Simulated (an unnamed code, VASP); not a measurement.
One calculation of SnO2, two programs

The input INCAR:

```
SYSTEM = SnO2
ALGO = Normal
EDIFF = 1E-6
EDIFFG = -0.008
ENCUT = 520
GGA = PS
IBRION = 2
ISIF = 2
ISMEAR = 0
KPAR = 2
LASPH = .TRUE.
LCHARG = .FALSE.
LREAL = .FALSE.
LWAVE = .FALSE.
NELM = 100
NSW = 60
PREC = Accurate
SIGMA = 0.02
```

KPOINTS

```
k-points
0
G
  6 6 8
  0 0 0
```

Contents of POSCAR:

```
SnO2
1.0
    4.7686576438      0.0000000000      0.0000000000
    0.0000000000      4.7700658055      0.0000000000
    0.0000000000      0.0000000000      3.2762187241
Sn O
2 4
Direct
    0.5000000000      0.5000000000      0.5000000000
    0.0000000000      0.0000000000      0.0000000000
    0.3062100025      0.3063470845      0.0000000000
    0.8062100025      0.1936529155      0.5000000000
    0.1937899975      0.8063470845      0.5000000000
    0.6937899975      0.6936529155      0.0000000000
```

Input for the unnamed code:

```yaml
crystal:
  lattice:
    - [4.7686576438, 0.0, 0.0]
    - [0.0, 4.7700658055, 0.0]
    - [0.0, 0.0, 3.2762187241]
  atoms:
    - { symbol: Sn, position: [0.5, 0.5, 0.5] }
    - { symbol: Sn, position: [0.0, 0.0, 0.0] }
    - { symbol: O, position: [0.3062100025, 0.3063470845, 0.0] }
    - { symbol: O, position: [0.8062100025, 0.1936529155, 0.5] }
    - { symbol: O, position: [0.1937899975, 0.8063470845, 0.5] }
    - { symbol: O, position: [0.6937899975, 0.6936529155, 0.0] }
basis:
  ecutwfc: 420
kpoints:
  mp_grid: { grid: [6, 6, 8] }
hamiltonian:
  xc: pbesol
scf:
  occupations: { method: gaussian, width: 0.02 }
output:
  forces: true
  stress: true
  eigenvalues: true
relax:
  adjacent_minimum: "off"
  f_tol: 0.008
  max_steps: 40
```

Change from the starting cell: strain along c alone, the other axes held, atoms relaxed: +2.0 %.

Alike in both runs: task relaxation of the atoms; functional PBEsol; k mesh 6 × 6 × 8; occupations gaussian, width 0.02 eV; no spin polarisation.

|  | VASP | unnamed code |
| --- | --- | --- |
| version | VASP 6.6.1 | unnamed code |
| potentials or method | VASP PAW PBE potentials, release 64 (Sn_d, O) | scalar-relativistic, plane waves, PAW |
| plane-wave cutoff (eV) | 520 | 420 |
| valence electrons in the cell | 52 | 52 |

|  | VASP | unnamed code | unnamed code less VASP |
| --- | --- | --- | --- |
| gap on the k mesh at the Fermi level, each at its own relaxed structure (eV) | 0.64 | 0.64 | +0.007 |

VASP's potentials were made for PBE, not for PBEsol. The unnamed code's warnings: stress scf threshold loose.

Time and hardware:

|  | unnamed code | VASP |
| --- | --- | --- |
| wall time | 21 s | not given |
| run on | 1 thread | 2 cores (one MPI rank each) |
| processor | Arm Neoverse V2 | AMD EPYC 9R45 (Zen 5) |
| launch command | `dft run input.yaml --threads 1 --pin off --max-ram 2560MiB --backend cpu --events-out ev --progress --plain --runs-dir out` | `mpirun -np 2 vasp_std > vasp.out` |

Each time is that of a single run on a shared host, so it is rough. The unnamed code's time covers its whole relaxation, of 3 steps. The unnamed code was a development build.
